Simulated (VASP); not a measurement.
# LiH (Fm-3m) in VASP: a series of runs, part 2 of 2

VASP 6.6.1. The steps go on from the part before.

### 3 Single point, PBE

The input, INCAR:

```
SYSTEM = LiH
PREC = Accurate
ENCUT = 520
EDIFF = 1E-6
ISMEAR = 0
SIGMA = 0.01
LREAL = .False.
LASPH = .True.
NELM = 80
ALGO = Normal
ISIF = 2
LWAVE = .False.
LCHARG = .True.
GGA = PE
LELF = .True.
LVHAR = .True.
NBANDS = 9
```

The input, KPOINTS:

```
Automatic mesh
0
Gamma
  8 8 8
  0 0 0
```

The input, POSCAR:

```
LiH
1.0
    0.0000000000      1.9984726947      1.9984726947
    1.9984726947      0.0000000000      1.9984726947
    1.9984726947      1.9984726947      0.0000000000
Li H
1 1
Direct
    0.0000000000      0.0000000000      0.0000000000
    0.5000000000      0.5000000000      0.5000000000
```

Potentials or basis: VASP PAW PBE potentials, release 64 (Li_sv, H).

On the command line:

```sh
$ cat potpaw_PBE.64/Li_sv/POTCAR potpaw_PBE.64/H/POTCAR > POTCAR
$ mpirun -np 1 vasp_std > vasp.out
```

OUTCAR:

```text
SYSTEM = LiH
   PREC = Accurate
   ENCUT = 520
   EDIFF = 1E-6
   ISMEAR = 0
   LREAL = .False.
   LASPH = .True.
   NELM = 80
   ISIF = 2
   GGA = PE

 ion  position               nearest neighbor table
   1  0.000  0.000  0.000-
   2  0.500  0.500  0.500-

  LATTYP: Found a face centered cubic cell.
 ALAT       =     3.9969453894

  Lattice vectors:

 A1 = (   0.0000000000,   1.9984726947,   1.9984726947)
 A2 = (   1.9984726947,   0.0000000000,   1.9984726947)
 A3 = (   1.9984726947,   1.9984726947,   0.0000000000)

Analysis of symmetry for initial positions (statically):
=====================================================================
 Subroutine PRICEL returns:
 Original cell was already a primitive cell.

 Routine SETGRP: Setting up the symmetry group for a
 face centered cubic supercell.

 Subroutine GETGRP returns: Found 48 space group operations
 (whereof 48 operations were pure point group operations)
 out of a pool of 48 trial point group operations.

The static configuration has the point symmetry O_h .

Analysis of symmetry for dynamics (positions and initial velocities):
=====================================================================
 Subroutine PRICEL returns:
 Original cell was already a primitive cell.

 Routine SETGRP: Setting up the symmetry group for a
 face centered cubic supercell.

 Subroutine GETGRP returns: Found 48 space group operations
 (whereof 48 operations were pure point group operations)
 out of a pool of 48 trial point group operations.

The dynamic configuration has the point symmetry O_h .

 Subroutine INISYM returns: Found 48 space group operations
 (whereof 48 operations are pure point group operations),
 and found     1 'primitive' translations

----------------------------------------------------------------------------------------

                                     Primitive cell
[... 114 lines left out ...]
  Thomas-Fermi vector in A             =   2.166276
   LORBIT       =      0    0 simple, 1 ext, 2 COOP (PROOUT), +10 PAW based schemes
   GGA     = PE    functional components
   LHFCALC =     F    Hartree Fock is set to
   AEXX    =    0.0000 exact exchange contribution
   IVDW    =     0    specifies the selected vdW correction
   LEPSILON=     F    determine dielectric tensor
   LRPA    =     F    only Hartree local field effects (RPA)
 non-spin polarized calculation
 Gauss-broadening in eV      SIGMA  =   0.01
  energy-cutoff  :      520.00
  volume of cell :       15.96
 maximum number of plane-waves:       445
 NGX is ok and might be reduce to    24

 number of electron       3.9999996 magnetization

 Free energy of the ion-electron system (eV)
  ---------------------------------------------------
  ext. energy  EPLUGINS =         0.00000000
  ---------------------------------------------------
  free energy    TOTEN  =        -6.12682859 eV

  energy without entropy =       -6.12682859  energy(sigma->0) =       -6.12682859

 E-fermi :   0.2687     XC(G=0):  -8.5394

 val. band max:        0.1322911711   @ k =   0.5000   0.5000   0.0000
 cond. band min:       3.1049596748   @ k =   0.5000   0.5000   0.0000
 fundamental gap:      2.9726685037
 Fermi energy:         0.2686630177

 k-point     1 :       0.0000    0.0000    0.0000
  band No.  band energies     occupation
      1     -44.1509      2.00000
      2      -5.3341      2.00000
      3      16.3393      0.00000
      4      18.1121      0.00000
      5      18.1121      0.00000
      6      18.1121      0.00000
      7      22.8437      0.00000
      8      22.8437      0.00000
      9      22.8437      0.00000
[... 265 lines left out ...]
 k-point    24 :      -0.3750    0.2500    0.1250
  band No.  band energies     occupation
      1     -44.0956      2.00000
      2      -1.6009      2.00000
      3       5.2374      0.00000
      4       9.0154      0.00000
      5      13.5046      0.00000
      6      16.6401      0.00000
      7      23.3205      0.00000
      8      26.3994      0.00000
      9      27.6148      0.00000

 [... further k-points ...]

------------------------ aborting loop because EDIFF is reached ----------------------------------------

  FORCE on cell =-STRESS in cart. coord.  units (eV):
  Direction    XX          YY          ZZ          XY          YZ          ZX
  --------------------------------------------------------------------------------------
  -------------------------------------------------------------------------------------
  Total        0.0025143      0.0025143      0.0025143      0.0000000      0.0000000      0.0000000
  in kB        0.2523475      0.2523475      0.2523475      0.0000000      0.0000000      0.0000000
  external PRESSURE =       0.2523475 kB  Pullay stress =       0.0000000 kB

 VOLUME and BASIS-vectors are now :
 -----------------------------------------------------------------------------
  energy-cutoff  :      520.00
  volume of cell :       15.96
      direct lattice vectors                 reciprocal lattice vectors
     0.000000000  1.998472695  1.998472695    -0.250191059  0.250191059  0.250191059
     1.998472695  0.000000000  1.998472695     0.250191059 -0.250191059  0.250191059
     1.998472695  1.998472695  0.000000000     0.250191059  0.250191059 -0.250191059

 POSITION                                       TOTAL-FORCE (eV/Angst)
 -----------------------------------------------------------------------------------
      0.00000      0.00000      0.00000        -0.000000     -0.000000      0.000000
      1.99847      1.99847      1.99847         0.000000      0.000000     -0.000000
 -----------------------------------------------------------------------------------
    total drift:                                0.000000     -0.000000     -0.000000

  FREE ENERGIE OF THE ION-ELECTRON SYSTEM (eV)
  ---------------------------------------------------
  free  energy   TOTEN  =        -6.1268285916 eV

  energy  without entropy=       -6.1268285916  energy(sigma->0) =       -6.12682859
```

OSZICAR:

```text
N       E                     dE             d eps       ncg     rms          rms(c)
DAV:   1    -0.113537437423E+01   -0.11354E+01   -0.13209E+03   530   0.394E+02
DAV:   2    -0.630037533252E+01   -0.51650E+01   -0.51228E+01   735   0.576E+01
DAV:   3    -0.636969885152E+01   -0.69324E-01   -0.69300E-01   667   0.575E+00
DAV:   4    -0.636996105674E+01   -0.26221E-03   -0.26218E-03   697   0.304E-01
DAV:   5    -0.636996217291E+01   -0.11162E-05   -0.11162E-05   673   0.145E-02    0.288E+00
DAV:   6    -0.618679787896E+01    0.18316E+00   -0.14813E-01   580   0.120E+00    0.145E+00
DAV:   7    -0.612513111683E+01    0.61667E-01   -0.19222E-01   603   0.154E+00    0.220E-01
DAV:   8    -0.612690180948E+01   -0.17707E-02   -0.42038E-03   605   0.424E-01    0.430E-02
DAV:   9    -0.612683541685E+01    0.66393E-04   -0.15316E-04   657   0.484E-02    0.623E-03
DAV:  10    -0.612682930725E+01    0.61096E-05   -0.60159E-06   626   0.176E-02    0.233E-03
DAV:  11    -0.612682859158E+01    0.71567E-06   -0.18434E-07   378   0.187E-03
   1 F= -.61268286E+01 E0= -.61268286E+01  d E =-.565345E-85
```

stdout:

```text
POSCAR found type information on POSCAR LiH
 POSCAR found :  2 types and       2 ions
 scaLAPACK will be used
 LDA part: xc-table for (Slater+PW92), standard interpolation
 POSCAR, INCAR and KPOINTS ok, starting setup
 FFT: planning ... GRIDC
 FFT: planning ... GRID_SOFT
 FFT: planning ... GRID
 WAVECAR not read
 entering main loop
```

Wall time 2.8 s (1 thread of Intel Xeon Platinum 8488C (Sapphire Rapids), shared host); peak memory 0.13 GiB.

What came out:

- Free energy: -6.1268 eV
- Band gap on the k mesh: 2.97 eV

Levels at points of the mesh, in eV from the valence-band top:
```
           k point  band 1  band 2  band 3  band 4  band 5
(0.00, 0.00, 0.00)  -44.28   -5.47   16.21   17.98   17.98
(0.50, 0.00, 0.00)  -44.24   -2.65    4.94   13.74   16.58
(0.50, 0.50, 0.00)  -44.22    0.00    2.97   10.86   10.86
```

Caveat: the cutoff is under 1.25 times the usual one of these potentials, so pressure, stress and relaxed cells hold a basis-set (Pulay) error. As with any semilocal functional, this PBE gap is likely too small.

### 4 Single point, PBE

The input, INCAR:

```
PREC = Accurate
ENCUT = 520
EDIFF = 1E-7
ISMEAR = 0
SIGMA = 0.01
LREAL = False
LASPH = True
NELM = 100
ALGO = Normal
ISIF = 2
LWAVE = False
LCHARG = False
GGA = PE
NBANDS = 9
```

The input, KPOINTS:

```
Automatic mesh
0
Gamma
  10 10 10
```

POSCAR is that of step 3.

Potentials or basis: VASP PAW PBE potentials, release 64 (Li_sv, H).

On the command line:

```sh
$ cat potpaw_PBE.64/Li_sv/POTCAR potpaw_PBE.64/H/POTCAR > POTCAR
$ mpirun -np 1 vasp_std > vasp.out
```

OUTCAR:

```text
PREC = Accurate
   ENCUT = 520
   EDIFF = 1E-7
   ISMEAR = 0
   LREAL = False
   LASPH = True
   NELM = 100
   ISIF = 2
   GGA = PE

 ion  position               nearest neighbor table
   1  0.000  0.000  0.000-
   2  0.500  0.500  0.500-

  LATTYP: Found a face centered cubic cell.
 ALAT       =     3.9969453894

  Lattice vectors:

 A1 = (   0.0000000000,   1.9984726947,   1.9984726947)
 A2 = (   1.9984726947,   0.0000000000,   1.9984726947)
 A3 = (   1.9984726947,   1.9984726947,   0.0000000000)

Analysis of symmetry for initial positions (statically):
=====================================================================
 Subroutine PRICEL returns:
 Original cell was already a primitive cell.

 Routine SETGRP: Setting up the symmetry group for a
 face centered cubic supercell.

 Subroutine GETGRP returns: Found 48 space group operations
 (whereof 48 operations were pure point group operations)
 out of a pool of 48 trial point group operations.

The static configuration has the point symmetry O_h .

Analysis of symmetry for dynamics (positions and initial velocities):
[... 168 lines left out ...]
  band No.  band energies     occupation
      1     -44.1505      2.00000
      2      -5.3343      2.00000
      3      16.3389      0.00000
      4      18.1121      0.00000
      5      18.1121      0.00000
      6      18.1121      0.00000
      7      22.8435      0.00000
      8      22.8435      0.00000
      9      22.8435      0.00000
[... 265 lines left out ...]
 k-point    24 :       0.4000    0.3000    0.0000
  band No.  band energies     occupation
      1     -44.1002      2.00000
      2      -2.2036      2.00000
      3       6.8462      0.00000
      4      10.6481      0.00000
      5      11.9814      0.00000
      6      16.4411      0.00000
      7      17.7994      0.00000
      8      29.8676      0.00000
      9      30.3255      0.00000

 [... further k-points ...]

------------------------ aborting loop because EDIFF is reached ----------------------------------------

  FORCE on cell =-STRESS in cart. coord.  units (eV):
  Direction    XX          YY          ZZ          XY          YZ          ZX
  --------------------------------------------------------------------------------------
  -------------------------------------------------------------------------------------
  Total        0.0023307      0.0023307      0.0023307      0.0000000      0.0000000      0.0000000
  in kB        0.2339185      0.2339185      0.2339185      0.0000000      0.0000000      0.0000000
  external PRESSURE =       0.2339185 kB  Pullay stress =       0.0000000 kB

 VOLUME and BASIS-vectors are now :
 -----------------------------------------------------------------------------
  energy-cutoff  :      520.00
  volume of cell :       15.96
      direct lattice vectors                 reciprocal lattice vectors
     0.000000000  1.998472695  1.998472695    -0.250191059  0.250191059  0.250191059
     1.998472695  0.000000000  1.998472695     0.250191059 -0.250191059  0.250191059
     1.998472695  1.998472695  0.000000000     0.250191059  0.250191059 -0.250191059

 POSITION                                       TOTAL-FORCE (eV/Angst)
 -----------------------------------------------------------------------------------
      0.00000      0.00000      0.00000        -0.000000      0.000000     -0.000000
      1.99847      1.99847      1.99847         0.000000     -0.000000      0.000000
 -----------------------------------------------------------------------------------
    total drift:                                0.000000     -0.000000     -0.000000

  FREE ENERGIE OF THE ION-ELECTRON SYSTEM (eV)
  ---------------------------------------------------
  free  energy   TOTEN  =        -6.1269292584 eV

  energy  without entropy=       -6.1269292584  energy(sigma->0) =       -6.12692926
```

stdout:

```text
POSCAR found type information on POSCAR LiH
 POSCAR found :  2 types and       2 ions
 scaLAPACK will be used
 LDA part: xc-table for (Slater+PW92), standard interpolation
 POSCAR, INCAR and KPOINTS ok, starting setup
 FFT: planning ... GRIDC
 FFT: planning ... GRID_SOFT
 FFT: planning ... GRID
 WAVECAR not read
 entering main loop
```

It took 3.8 s on 1 thread of Intel Xeon Platinum 8488C (Sapphire Rapids), shared host; peak memory 0.13 GiB.

What came out:

* Free energy: -6.1269 eV
* Band gap on the k mesh: 2.97 eV

Caveat: the cutoff is under 1.25 times the usual one of these potentials, so pressure, stress and relaxed cells hold a basis-set (Pulay) error.
